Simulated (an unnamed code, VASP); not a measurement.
# One calculation of SbC2, two programs

INCAR

```
PREC = Accurate ; ENCUT = 700
EDIFF = 1E-7 ; ISMEAR = 0
SIGMA = 0.1 ; LREAL = F
LASPH = T ; NELM = 120
ALGO = Normal ; ISIF = 3
LWAVE = F ; LCHARG = F
GGA = PE ; IBRION = 2
NSW = 90 ; EDIFFG = -0.04
GGA_COMPAT = F ; NELMIN = 4
```

Contents of KPOINTS:

```
Automatic mesh
0
Gamma
  4 4 4
```

Contents of POSCAR:

```
SbC2
1.0
    3.9962005298      0.0000000000      0.0000000000
    0.0000000000      3.9962005298      0.0000000000
    0.0000000000      0.0000000000      5.7529907797
Sb C
2 4
Direct
    0.0000000000      0.0000000000      0.0000000000
    0.5000000000      0.5000000000      0.5000000000
    0.0000000000      0.5000000000      0.2030000000
    0.0000000000      0.5000000000      0.7030000000
    0.5000000000      0.0000000000      0.2970000000
    0.5000000000      0.0000000000      0.7970000000
```

Input for the unnamed code:

```yaml
crystal:
  lattice:
    - [3.9962005298, 0.0, 0.0]
    - [0.0, 3.9962005298, 0.0]
    - [0.0, 0.0, 5.7529907797]
  atoms:
    - { symbol: Sb, position: [0.0, 0.0, 0.0] }
    - { symbol: Sb, position: [0.5, 0.5, 0.5] }
    - { symbol: C, position: [0.0, 0.5, 0.203] }
    - { symbol: C, position: [0.0, 0.5, 0.703] }
    - { symbol: C, position: [0.5, 0.0, 0.297] }
    - { symbol: C, position: [0.5, 0.0, 0.797] }
basis:
  ecutwfc: 420
kpoints:
  mp_grid: { grid: [4, 4, 4] }
hamiltonian:
  xc: pbe
scf:
  occupations: { method: gaussian, width: 0.1 }
  lower_state_search: "off"
output:
  forces: true
  stress: true
  eigenvalues: true
relax:
  adjacent_minimum: "off"
  f_tol: 0.04
  max_steps: 70
  cell: { stress_tol: 0.4 }
```

Alike in both runs: task relaxation of cell and atoms; functional PBE; k mesh 4 × 4 × 4; occupations gaussian, width 0.1 eV; no spin polarisation.

|  | VASP | unnamed code |
| --- | --- | --- |
| version | VASP 6.6.1 | unnamed code |
| potentials or method | VASP PAW PBE potentials, release 64 (Sb_d_GW, C) | scalar-relativistic, plane waves, PAW |
| plane-wave cutoff (eV) | 700 | 420 |
| valence electrons in the cell | 46 | 46 |

The unnamed code gave:

- gap on the k mesh at the Fermi level, each at its own relaxed structure (eV): none
- relaxed volume (Å³/atom): 12.40
- relaxed length of the cell vector where the two differ most in proportion (Å): 3.890

**Question.** What did VASP give for the same quantities?

**Answer.** gap on the k mesh at the Fermi level, each at its own relaxed structure (eV): none; relaxed volume (Å³/atom): 16.02; relaxed length of the cell vector where the two differ most in proportion (Å): 2.631.

A gap of «none» marks a metal or a gap that the smearing closes. One of these differences is far larger than is usual between the two programs; its cause wasn't traced.

The k mesh is coarse, so the values compare programs but aren't converged. Neither program's run includes spin-orbit coupling.

How long it took:

- unnamed code: 34 s of wall time on 1 thread of an Arm Neoverse V2, started by `dft run input.yaml --threads 1 --pin off --max-ram 2560MiB --backend cpu --events-out ev --progress --plain --runs-dir out`.

Each time is that of a single run on a host shared with other jobs, which can slow it. The unnamed code's time covers its whole relaxation, of 14 steps. The unnamed code was a development build.
